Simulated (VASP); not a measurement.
Set up this calculation in VASP 6.6.1, as the native input.

| Quantity | Value |
| --- | --- |
| Task | single point |
| Functional | PBE |
| Potentials or basis | VASP PAW PBE potentials, release 64 (Mg, Zr_sv, N) |
| Cutoff | 600 eV |
| k mesh | 3 × 3 × 4 |
| Occupations | gaussian, width 0.2 eV |
| Spin | no spin polarisation |
| Dipole correction | no |
| Further INCAR settings | ALGO = Normal; EDIFF = 1e-06; NBANDS = 34 |

The structure of Mg3ZrN lies in POSCAR:

```
Mg3ZrN
1.0
    6.2279310529      0.0000000000      0.0000000000
   -3.1139655265      5.3935465048      0.0000000000
    0.0000000000      0.0000000000      5.3864028211
Mg Zr N
6 2 2
Direct
    0.8441267616      0.6882535231      0.7500000000
    0.1558732384      0.3117464769      0.2500000000
    0.8441267616      0.1558732384      0.7500000000
    0.1558732384      0.8441267616      0.2500000000
    0.3117464769      0.1558732384      0.7500000000
    0.6882535231      0.8441267616      0.2500000000
    0.6666666667      0.3333333333      0.2500000000
    0.3333333333      0.6666666667      0.7500000000
    0.0000000000      0.0000000000      0.5000000000
    0.0000000000      0.0000000000      0.0000000000
```

The input as run:

INCAR

```
ALGO = Normal ; EDIFF = 1E-6
ENCUT = 600 ; GGA = PE
GGA_COMPAT = F ; ISIF = 2
ISMEAR = 0 ; LASPH = T
LCHARG = F ; LREAL = F
LWAVE = F ; NBANDS = 34
NELM = 120 ; PREC = Accurate
SIGMA = 0.2
```

KPOINTS

```
k-points
0
Gamma
  3 3 4
```

Potentials or basis: VASP PAW PBE potentials, release 64 (Mg, Zr_sv, N).

Launch:

```console
$ cat potpaw_PBE.64/Mg/POTCAR potpaw_PBE.64/Zr_sv/POTCAR potpaw_PBE.64/N/POTCAR > POTCAR
$ mpirun -np 1 vasp_std > vasp.out
```

Results of the run:

```
Pressure               : -0.1 GPa
Largest force          : 0.014 eV/Å
Band gap on the k mesh : zero (bands 23 and 24 overlap by 0.29 eV)
```

Caveat: the k points lie up to 0.39 Å⁻¹ apart.

It took 3 min on 1 thread of Intel Xeon 8481C (shared host), peak memory 0.37 GiB.
